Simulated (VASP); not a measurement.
# Si5H3C in VASP: notebook

Si5H3C is run at these levels: PBE; tasks: single point, relaxation of the atoms.

All numbers are computed with VASP 6.6.1; they aren't measurements. Logs are shortened: lines on timing, memory, paths and dates and some standing lists are left out, and cuts for length are marked.

## Step 1: The cell of the first run

The cell holds a slab with vacuum, 18 atoms: a = 3.868 Å, b = 3.868 Å, c = 31.942 Å, α = 90.00°, β = 90.00°, γ = 120.00°.

## Step 2: Single point, PBE

INCAR reads:

```
ALGO     = Normal         # electronic algorithm
DIPOL    = 0.5 0.5 0.500
EDIFF    = 1E-6           # SCF threshold, eV
ENCUT    = 520            # plane-wave cutoff, eV
GGA      = PE             # functional
IDIPOL   = 3            
ISIF     = 2              # what is computed and relaxed
ISMEAR   = 0              # smearing method
LASPH    = T              # aspherical terms in the spheres
LCHARG   = T              # write CHGCAR
LDIPOL   = T            
LELF     = T              # ELF
LREAL    = Auto         
LVACPOTAV= T            
LVHAR    = T            
LWAVE    = F              # write WAVECAR
NBANDS   = 42             # bands
NELM     = 100            # most SCF steps
PREC     = Accurate       # precision mode
SIGMA    = 0.03           # smearing width, eV
```

KPOINTS reads:

```
k-points
0
Gamma
  9 9 1
```

POSCAR reads:

```
Si5H3C
1.0
    3.8678263114     -0.0000000290      0.0000000000
   -1.9339131306      3.3496358576      0.0000000000
    0.0000000000      0.0000000000     31.9417460230
Si C H
10 2 6
Direct
    0.0000000000      0.0000000000      0.2900102349
    0.6666666667      0.3333333333      0.3148404149
    0.6666666667      0.3333333333      0.3888510102
    0.3333333333      0.6666666667      0.4135388627
    0.3333333333      0.6666666667      0.4876514743
    0.0000000000      0.0000000000      0.5123488980
    0.0000000000      0.0000000000      0.5864615367
    0.6666666667      0.3333333333      0.6111493689
    0.6666666667      0.3333333333      0.6851600180
    0.3333333333      0.6666666667      0.7099901405
    0.3333333333      0.6666666667      0.7700192467
    0.0000000000      0.0000000000      0.2299810548
    0.6186578100      0.7141850682      0.7823119730
    0.2858149318      0.9044727418      0.7823119730
    0.0955272582      0.3813421900      0.7823119730
   -0.2853262758     -0.0475231500      0.2176883227
    0.0475231500     -0.2378031258      0.2176883227
    0.2378031258      0.2853262758      0.2176883227
```

Potentials or basis: VASP PAW PBE potentials, release 64 (Si, C, H).

The run is started by

```console
$ cat potpaw_PBE.64/Si/POTCAR potpaw_PBE.64/C/POTCAR potpaw_PBE.64/H/POTCAR > POTCAR
$ mpirun -np 1 vasp_std > vasp.out
```

OUTCAR:

```text
EDIFF = 1E-6
   ENCUT = 520
   GGA = PE
   ISIF = 2
   ISMEAR = 0
   LASPH = T
   LREAL = Auto
   NELM = 100
   PREC = Accurate

 ion  position               nearest neighbor table
   1  0.000  0.000  0.290-  12 1.92   2 2.37   2 2.37   2 2.37
   2  0.667  0.333  0.315-   3 2.36   1 2.37   1 2.37   1 2.37
   3  0.667  0.333  0.389-   2 2.36   4 2.37   4 2.37   4 2.37
   4  0.333  0.667  0.414-   5 2.37   3 2.37   3 2.37   3 2.37
   5  0.333  0.667  0.488-   4 2.37   6 2.37   6 2.37   6 2.37
   6  0.000  0.000  0.512-   7 2.37   5 2.37   5 2.37   5 2.37
   7  0.000  0.000  0.586-   6 2.37   8 2.37   8 2.37   8 2.37
   8  0.667  0.333  0.611-   9 2.36   7 2.37   7 2.37   7 2.37
   9  0.667  0.333  0.685-   8 2.36  10 2.37  10 2.37  10 2.37
  10  0.333  0.667  0.710-  11 1.92   9 2.37   9 2.37   9 2.37
  11  0.333  0.667  0.770-  14 1.10  15 1.10  13 1.10  10 1.92
  12  0.000  0.000  0.230-  18 1.10  16 1.10  17 1.10   1 1.92
  13  0.619  0.714  0.782-  11 1.10
  14  0.286  0.904  0.782-  11 1.10
  15  0.096  0.381  0.782-  11 1.10
  16  0.715  0.952  0.218-  12 1.10
  17  0.048  0.762  0.218-  12 1.10
  18  0.238  0.285  0.218-  12 1.10

  LATTYP: Found a hexagonal cell.
 ALAT       =     3.8678263114
 C/A-ratio  =     8.2583196481

  Lattice vectors:

 A1 = (   3.8678263114,  -0.0000000290,   0.0000000000)
 A2 = (  -1.9339131306,   3.3496358576,   0.0000000000)
 A3 = (   0.0000000000,   0.0000000000,  31.9417460230)

Analysis of symmetry for initial positions (statically):
=====================================================================
 Subroutine PRICEL returns:
 Original cell was already a primitive cell.

 Routine SETGRP: Setting up the symmetry group for a
 hexagonal supercell.

 Subroutine GETGRP returns: Found  6 space group operations
 (whereof  3 operations were pure point group operations)
 out of a pool of 24 trial point group operations.

The static configuration has the point symmetry C_3 .
 The point group associated with its full space group is S_6 .

Analysis of symmetry for dynamics (positions and initial velocities):
=====================================================================
 Subroutine PRICEL returns:
 Original cell was already a primitive cell.

 Routine SETGRP: Setting up the symmetry group for a
 hexagonal supercell.

 Subroutine GETGRP returns: Found  6 space group operations
 (whereof  3 operations were pure point group operations)
 out of a pool of 24 trial point group operations.

The dynamic configuration has the point symmetry C_3 .
 The point group associated with its full space group is S_6 .

 Subroutine INISYM returns: Found  6 space group operations
 (whereof  3 operations are pure point group operations),
 and found     1 'primitive' translations

----------------------------------------------------------------------------------------

                                     Primitive cell

  volume of cell :     413.8312

  direct lattice vectors                    reciprocal lattice vectors
     3.867826311 -0.000000029  0.000000000     0.258543152  0.149269956  0.000000000
    -1.933913131  3.349635858  0.000000000     0.000000002  0.298539915  0.000000000
     0.000000000  0.000000000 31.941746023     0.000000000  0.000000000  0.031306992

  length of vectors
     3.867826311  3.867826311 31.941746023     0.298539915  0.298539915  0.031306992

  position of ions in fractional coordinates (direct lattice)
     0.000000000  0.000000000  0.290010235
     0.666666667  0.333333333  0.314840415
     0.666666667  0.333333333  0.388851010
     0.333333333  0.666666667  0.413538863
     0.333333333  0.666666667  0.487651474
     0.000000000  0.000000000  0.512348898
[... 10 lines left out ...]
     0.047523150  0.762196874  0.217688323
     0.237803126  0.285326276  0.217688323

  ion indices of the primitive-cell ions
   primitive index   ion index
                 1           1
                 2           2
                 3           3
                 4           4
                 5           5
                 6           6
[... 10 lines left out ...]
                17          17
                18          18

----------------------------------------------------------------------------------------

 KPOINTS: k-points

Automatic generation of k-mesh.
 Grid dimensions read from file:
 generate k-points for:    9    9    1

 Generating k-lattice:

  Cartesian coordinates                     Fractional coordinates (reciprocal lattice)
     0.028727017  0.016585551  0.000000000     0.111111111  0.000000000  0.000000000
     0.000000000  0.033171102  0.000000000    -0.000000000  0.111111111  0.000000000
     0.000000000  0.000000000  0.031306992     0.000000000  0.000000000  1.000000000

  Length of vectors
     0.033171102  0.033171102  0.031306992

  Shift w.r.t. Gamma in fractional coordinates (k-lattice)
     0.000000000  0.000000000  0.000000000

 Subroutine IBZKPT returns following result:
 ===========================================

 Found     15 irreducible k-points:

 Following reciprocal coordinates:
            Coordinates               Weight
  0.000000  0.000000  0.000000      1.000000
  0.111111 -0.000000  0.000000      6.000000
  0.222222 -0.000000  0.000000      6.000000
  0.333333 -0.000000  0.000000      6.000000
  0.444444 -0.000000  0.000000      6.000000
  0.111111  0.111111  0.000000      6.000000
  0.222222  0.111111  0.000000      6.000000
 -0.222222  0.333333  0.000000      6.000000
  0.333333  0.111111  0.000000      6.000000
 -0.333333  0.444444  0.000000      6.000000
  0.444444  0.111111  0.000000      6.000000
  0.222222  0.222222  0.000000      6.000000
  0.333333  0.222222  0.000000      6.000000
 -0.333333 -0.444444  0.000000      6.000000
  0.333333  0.333333  0.000000      2.000000
   k-points           NKPTS =     15   k-points in BZ     NKDIM =     15   number of bands    NBANDS=     42
   number of dos      NEDOS =    301   number of ions     NIONS =     18
   total plane-waves  NPLWV = 216000
   dimension x,y,z NGX =    30 NGY =   30 NGZ =  240
   dimension x,y,z NGXF=    60 NGYF=   60 NGZF=  480
   ions per type =              10   2   6
   NGX,Y,Z   is equivalent  to a cutoff of  12.89, 12.89, 12.49 a.u.
   NGXF,Y,Z  is equivalent  to a cutoff of  25.79, 25.79, 24.98 a.u.
 SYSTEM =  unknown system
   PREC   = accura    normal or accurate (medium, high low for compatibility)
   ISTART =      0    job   : 0-new  1-cont  2-samecut
   ICHARG =      2    charge: 1-file 2-atom 10-const
   ISPIN  =      1    spin polarized calculation?
   LNONCOLLINEAR =      F non collinear calculations
   LSORBIT =      F    spin-orbit coupling
   LASPH  =      T    aspherical Exc in radial PAW
   ENCUT  =  520.0 eV  38.22 Ry    6.18 a.u.   7.19  7.19 59.39*2*pi/ulx,y,z
   NELM   =    100;   NELMIN=  2; NELMDL= -5     # of ELM steps
   EDIFF  = 0.1E-05   stopping-criterion for ELM
   LREAL  =      T    real-space projection
   EDIFFG = 0.1E-04   stopping-criterion for IOM
   NSW    =      0    number of steps for IOM
   IBRION =     -1    ionic relax: 0-MD 1-quasi-New 2-CG
   NFREE  =      0    steps in history (QN), initial steepest desc. (CG)
   ISIF   =      2    stress and relaxation
   ISYM   =      2    0-nonsym 1-usesym 2-fastsym
   POTIM  = 0.5000    time-step for ionic-motion
   TEBEG  =    0.0;   TEEND  =   0.0 temperature during run
   PSTRESS=    0.0 pullay stress
   NELECT =      54.0000    total number of electrons
   NUPDOWN=      -1.0000    fix difference up-down
   EMIN   =  10.00;   EMAX   =-10.00  energy-range for DOS
   EFERMI =   0.00;   METHOD = LEGACY
   ISMEAR =     0;   SIGMA  =   0.03  broadening in eV -4-tet -1-fermi 0-gaus
   EFERMI_NEDOS =   21; number of points for ismear=-14 and -15
   IALGO  =     38    algorithm
   IMIX   =      4    mixing-type and parameters
     AMIX     =   0.40;   BMIX     =  1.00
     AMIX_MAG =   1.60;   BMIX_MAG =  1.00
  volume/ion in A,a.u.               =      22.99       155.15
  Fermi-wavevector in a.u.,A,eV,Ry     =   0.830357  1.569148  9.381125  0.689493
  Thomas-Fermi vector in A             =   1.943061
   LORBIT       =      0    0 simple, 1 ext, 2 COOP (PROOUT), +10 PAW based schemes
   GGA     = PE    functional components
   LHFCALC =     F    Hartree Fock is set to
   AEXX    =    0.0000 exact exchange contribution
   IVDW    =     0    specifies the selected vdW correction
   LEPSILON=     F    determine dielectric tensor
   LRPA    =     F    only Hartree local field effects (RPA)
 non-spin polarized calculation
 Gauss-broadening in eV      SIGMA  =   0.03
  energy-cutoff  :      520.00
  volume of cell :      413.83
 maximum number of plane-waves:     11193
 NGX is ok and might be reduce to    30
   NGX = 15   NGY = 15   NGZ =119

 number of electron      54.0000007 magnetization

 dipolmoment           0.000000      0.000000     -0.000060 electrons x Angstroem

 Free energy of the ion-electron system (eV)
  ---------------------------------------------------
  ext. energy  EPLUGINS =         0.00000000
  ---------------------------------------------------
  free energy    TOTEN  =       -94.48424197 eV

  energy without entropy =      -94.48424197  energy(sigma->0) =      -94.48424197

 E-fermi :   1.5237     XC(G=0):  -5.9861

 val. band max:        1.3918705613   @ k =   0.0000   0.0000   0.0000
 cond. band min:       2.2802793613   @ k =   0.4444  -0.0000   0.0000
 fundamental gap:      0.8884088000
 Fermi energy:         1.5236671149

 k-point     1 :       0.0000    0.0000    0.0000
  band No.  band energies     occupation
      1     -12.3255      2.00000
      2     -12.3247      2.00000
      3     -10.2283      2.00000
      4      -9.8605      2.00000
      5      -9.3152      2.00000
      6      -8.7091      2.00000
[... 31 lines left out ...]
     38       4.6388      0.00000
     39       4.8535      0.00000

 k-point     2 :       0.1111   -0.0000    0.0000
  band No.  band energies     occupation
      1     -12.2657      2.00000
      2     -12.2648      2.00000
      3     -10.0886      2.00000
      4      -9.7241      2.00000
      5      -9.1824      2.00000
      6      -8.5776      2.00000
[... 31 lines left out ...]
     38       4.9480      0.00000
     39       4.9703      0.00000

 k-point     3 :       0.2222   -0.0000    0.0000
  band No.  band energies     occupation
      1     -12.1059      2.00000
      2     -12.1051      2.00000
      3      -9.6761      2.00000
      4      -9.3222      2.00000
      5      -8.7928      2.00000
      6      -8.1928      2.00000
[... 454 lines left out ...]
 k-point    14 :      -0.3333   -0.4444    0.0000
  band No.  band energies     occupation
      1     -11.7061      2.00000
      2     -11.7052      2.00000
      3      -7.8584      2.00000
      4      -7.6260      2.00000
      5      -7.2817      2.00000
      6      -6.8659      2.00000
[... 31 lines left out ...]
     38       6.2153      0.00000
     39       6.3582      0.00000

 k-point    15 :       0.3333    0.3333    0.0000
  band No.  band energies     occupation
      1     -11.6679      2.00000
      2     -11.6670      2.00000
      3      -7.1585      2.00000
      4      -7.1584      2.00000
      5      -7.1527      2.00000
      6      -7.1480      2.00000
[... 31 lines left out ...]
     38       7.1152      0.00000
     39       7.2844      0.00000
 [bands above 39 left out]

------------------------ aborting loop because EDIFF is reached ----------------------------------------

  FORCE on cell =-STRESS in cart. coord.  units (eV):
  Direction    XX          YY          ZZ          XY          YZ          ZX
  --------------------------------------------------------------------------------------
  -------------------------------------------------------------------------------------
  Total        0.5436790      0.5436790     -0.1375267      0.0000001      0.0000000     -0.0000000
  in kB        2.1048924      2.1048924     -0.5324445      0.0000003      0.0000000     -0.0000000
  external PRESSURE =       1.2257801 kB  Pullay stress =       0.0000000 kB

 VOLUME and BASIS-vectors are now :
 -----------------------------------------------------------------------------
  energy-cutoff  :      520.00
  volume of cell :      413.83
      direct lattice vectors                 reciprocal lattice vectors
     3.867826311 -0.000000029  0.000000000     0.258543152  0.149269956  0.000000000
    -1.933913131  3.349635858  0.000000000     0.000000002  0.298539915  0.000000000
     0.000000000  0.000000000 31.941746023     0.000000000  0.000000000  0.031306992

 POSITION                                       TOTAL-FORCE (eV/Angst)
 -----------------------------------------------------------------------------------
      0.00000      0.00000      9.26343         0.000000     -0.000000      0.003773
      1.93391      1.11655     10.05655         0.000000     -0.000000     -0.001497
      1.93391      1.11655     12.42058         0.000000     -0.000000     -0.000269
      0.00000      2.23309     13.20915         0.000000     -0.000000     -0.002280
      0.00000      2.23309     15.57644         0.000000     -0.000000     -0.002292
      0.00000      0.00000     16.36532         0.000000     -0.000000      0.002292
[... 10 lines left out ...]
     -1.29021      2.55308      6.95335         0.014047     -0.017582     -0.007422
      0.36798      0.95574      6.95335         0.008203      0.020956     -0.007422
 -----------------------------------------------------------------------------------
    total drift:                                0.000000     -0.000000     -0.002771

  FREE ENERGIE OF THE ION-ELECTRON SYSTEM (eV)
  ---------------------------------------------------
  free  energy   TOTEN  =       -94.4842419742 eV

  energy  without entropy=      -94.4842419742  energy(sigma->0) =      -94.48424197

 vacuum level on the upper side and lower side of the slab         5.229         5.230
```

Run time: 8.1 min. Hardware: 1 thread of Intel Xeon 6975P-C (Granite Rapids), shared host; peak memory 0.55 GiB.

What came out:

```
Free energy            : -94.4842 eV
Largest force          : 0.024 eV/Å
Band gap on the k mesh : 0.89 eV (least direct gap 1.54 eV)
```

Forces in eV/Å, atoms in the order of the input:
```
Si   0.000  0.000  0.004
Si   0.000  0.000 -0.001
Si   0.000  0.000  0.000
Si   0.000  0.000 -0.002
Si   0.000  0.000 -0.002
Si   0.000  0.000  0.002
Si   0.000  0.000  0.002
Si   0.000  0.000  0.000
Si   0.000  0.000  0.001
Si   0.000  0.000 -0.004
C    0.000  0.000 -0.021
C    0.000  0.000  0.021
H    0.022  0.003  0.007
H   -0.014  0.018  0.007
H   -0.008 -0.021  0.007
H   -0.022 -0.003 -0.007
H    0.014 -0.018 -0.007
H    0.008  0.021 -0.007
```

[end of part 1 of 2]
